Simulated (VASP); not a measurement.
Input of a VASP 6.6.1 run:

Contents of POSCAR:

```
LaTiF6
1.0
    3.5754371200      2.0642818300      2.2427810200
   -3.5754371200      2.0642818300      2.2427810200
    0.0000000000     -4.1285636500      2.2427810200
La Ti F
1 1 6
Direct
    0.5000000000      0.5000000000      0.5000000000
    0.0000000000      0.0000000000      0.0000000000
    0.2760000000      0.9160000000      0.2760000000
    0.2760000000      0.2760000000      0.9160000000
    0.9160000000      0.2760000000      0.2760000000
    0.7240000000      0.0840000000      0.7240000000
    0.0840000000      0.7240000000      0.7240000000
    0.7240000000      0.7240000000      0.0840000000
```

INCAR.step1

```
ALGO     = Normal         # electronic algorithm
EDIFF    = 1E-5           # SCF threshold, eV
ENCUT    = 660            # plane-wave cutoff, eV
GGA      = PE             # functional
GGA_COMPAT= False        
ISMEAR   = 1              # smearing method
LASPH    = True           # aspherical terms in the spheres
LCHARG   = False          # write CHGCAR
LMAXMIX  = 6              # l up to which the mixer works
LREAL    = False          # projectors in reciprocal space
LWAVE    = True           # write WAVECAR
NBANDS   = 42             # bands
NELM     = 200            # most SCF steps
PREC     = Accurate       # precision mode
SIGMA    = 0.0831         # smearing width, eV
```

File INCAR.step2:

```
ALGO     = Normal         # electronic algorithm
EDIFF    = 1E-6           # SCF threshold, eV
ENCUT    = 660            # plane-wave cutoff, eV
GGA_COMPAT= False        
ISIF     = 2              # what is computed and relaxed
ISMEAR   = 1              # smearing method
ISTART   = 1            
LASPH    = True           # aspherical terms in the spheres
LCHARG   = False          # write CHGCAR
LMAXMIX  = 6              # l up to which the mixer works
LMIXTAU  = True         
LREAL    = False          # projectors in reciprocal space
LWAVE    = False          # write WAVECAR
METAGGA  = R2SCAN         # meta-GGA
NBANDS   = 42             # bands
NELM     = 200            # most SCF steps
PREC     = Accurate       # precision mode
SIGMA    = 0.0831         # smearing width, eV
```

File KPOINTS:

```
k-points
0
Gamma
  5 5 5
```

Potentials or basis: VASP PAW PBE potentials, release 64 (La, Ti_sv, F).

Run with:

```bash
$ cat potpaw_PBE.64/La/POTCAR potpaw_PBE.64/Ti_sv/POTCAR potpaw_PBE.64/F/POTCAR > POTCAR
$ cp INCAR.step1 INCAR
$ mpirun -np 1 vasp_std > vasp.out
$ cp INCAR.step2 INCAR
$ mpirun -np 1 vasp_std > vasp.out
```

Estimate the pressure.

13.3 GPa.

What does it give for the band gap on the k mesh?

Zero (an odd number of electrons rules out a gap without spin polarisation).

Stress tensor (GPa, compression positive):
```
13.08  0.00  0.00
 0.00 13.08  0.00
 0.00  0.00 13.75
```

Caveat: the cell stands under pressure; the PAW data sets were made with another functional, which shifts forces and pressure a little; spin-orbit coupling is left out, which moves the levels of the heavy elements; an odd number of electrons without spin polarisation forces a metal; a magnetic or distorted state may lie lower; semilocal functionals often make such compounds metallic where correlation or magnetic order opens a gap, which also shifts bond lengths.

The r2SCAN single point behind this (8 atoms in its input) took 8.6 min on one MPI rank of Intel Xeon (Emerald Rapids). The host was shared with other jobs, which can slow a run.
